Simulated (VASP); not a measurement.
A run of VASP 6.6.1 is set up as follows.

Contents of POSCAR:

```
Ti2C
1.0
    0.0000000000      4.1303631538      4.1303631538
    4.1303631538      0.0000000000      4.1303631538
    4.1303631538      4.1303631538      0.0000000000
Ti C
8 4
Direct
    0.8678250559      0.3773916480      0.3773916480
    0.3773916480      0.3773916480      0.3773916480
    0.3773916480      0.3773916480      0.8678250559
    0.8726083520      0.3821749441      0.8726083520
    0.8726083520      0.8726083520      0.8726083520
    0.3821749441      0.8726083520      0.8726083520
    0.8726083520      0.8726083520      0.3821749441
    0.3773916480      0.8678250559      0.3773916480
    0.6250000000      0.6250000000      0.6250000000
    0.1250000000      0.6250000000      0.6250000000
    0.6250000000      0.6250000000      0.1250000000
    0.6250000000      0.1250000000      0.6250000000
```

INCAR.step1

```
SYSTEM = Ti2C
ALGO = Normal
EDIFF = 1E-4
ENCUT = 520
GGA = PE
ISMEAR = 0
LASPH = .True.
LCHARG = .False.
LREAL = .False.
LWAVE = .True.
NBANDS = 68
NELM = 60
PREC = Accurate
SIGMA = 0.1
```

File INCAR.step2:

```
SYSTEM = Ti2C
ALGO = Normal
EDIFF = 1E-6
ENCUT = 520
ISIF = 2
ISMEAR = 0
ISTART = 1
LASPH = .True.
LCHARG = .False.
LMIXTAU = .True.
LREAL = .False.
LWAVE = .False.
METAGGA = R2SCAN
NBANDS = 68
NELM = 60
PREC = Accurate
SIGMA = 0.1
```

File KPOINTS:

```
k-points
0
Gamma
  8 8 8
  0 0 0
```

Potentials or basis: VASP PAW PBE potentials, release 64 (Ti_sv, C).

Run with:

```console
$ cat potpaw_PBE.64/Ti_sv/POTCAR potpaw_PBE.64/C/POTCAR > POTCAR
$ cp INCAR.step1 INCAR
$ mpirun -np 1 vasp_std > vasp.out
$ cp INCAR.step2 INCAR
$ mpirun -np 1 vasp_std > vasp.out
```

(1) What does it give for the band gap on the k mesh?

(2) Predict the largest force.

Results:

(1) zero (bands 56 and 57 overlap by 0.40 eV).

(2) 0.098 eV/Å.

Caveat: the PAW data sets were made with another functional, which shifts forces and pressure a little.

The r2SCAN single point behind this (12 atoms in its input) needed 44 min on one MPI rank of Intel Xeon 8259CL. The host was shared with other jobs, which can slow a run.
